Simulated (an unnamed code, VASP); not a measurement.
**One calculation of Al2O3, two programs**

```
CELL_PARAMETERS angstrom
2.24592 1.29668 4.89835
-2.24592 1.29668 4.89835
0.00000 -2.59337 4.89835
ATOMIC_POSITIONS crystal
Al 0.84819 0.84819 0.84819
Al 0.65181 0.65181 0.65181
Al 0.15181 0.15181 0.15181
Al 0.34819 0.34819 0.34819
O 0.05586 0.44414 0.75000
O 0.75000 0.05586 0.44414
O 0.44414 0.75000 0.05586
O 0.94414 0.55586 0.25000
O 0.25000 0.94414 0.55586
O 0.55586 0.25000 0.94414
```

Alike in both runs: task single point; functional PBEsol; k mesh 6 × 6 × 6; occupations gaussian, width 0.05 eV; no spin polarisation.

|  | VASP | unnamed code |
| --- | --- | --- |
| version | VASP 6.6.1 | unnamed code |
| potentials or method | VASP PAW PBE potentials, release 64 (Al, O) | scalar-relativistic, plane waves, PAW |
| plane-wave cutoff (eV) | 520 | 520 |
| valence electrons in the cell | 48 | 48 |

|  | VASP | unnamed code | unnamed code less VASP |
| --- | --- | --- | --- |
| gap on the k mesh at the Fermi level (eV) | 4.50 | 4.50 | -0.001 |
| least direct gap on the mesh (eV) | 4.50 | 4.50 | -0.001 |
| pressure (GPa) | 3.0 | 2.9 | -0.16 |
| traceless stress, the component that is largest in VASP (GPa) | -52.94 | -52.86 | +0.077 |
| rms of the force components (eV/Å) | 0.323 | 0.327 | +0.0039 |

VASP's potentials were made for PBE, not for PBEsol, and the unnamed code warns of the same on its side. Atom by atom the forces differ by 0.004 eV/Å (rms over components). The functional is the same, so the differences come from potentials, cutoffs and numerics.

Cost of the runs:

|  | VASP | unnamed code |
| --- | --- | --- |
| wall time | not given | 7.2 s |
| run on | 1 core | 2 threads |
| processor | AMD EPYC 9R45 (Zen 5) | Arm Neoverse N1 |
| launch command | `mpirun -np 1 vasp_std > vasp.out` | `dft run input.yaml --threads 2 --pin off --max-ram 4096MiB --backend cpu --events-out ev --progress --plain --runs-dir out` |

Each run was timed once on a host shared with other jobs, which can slow it. A run may also have computed things that aren't shown. The unnamed code was a development build. These times show the scale of the cost.
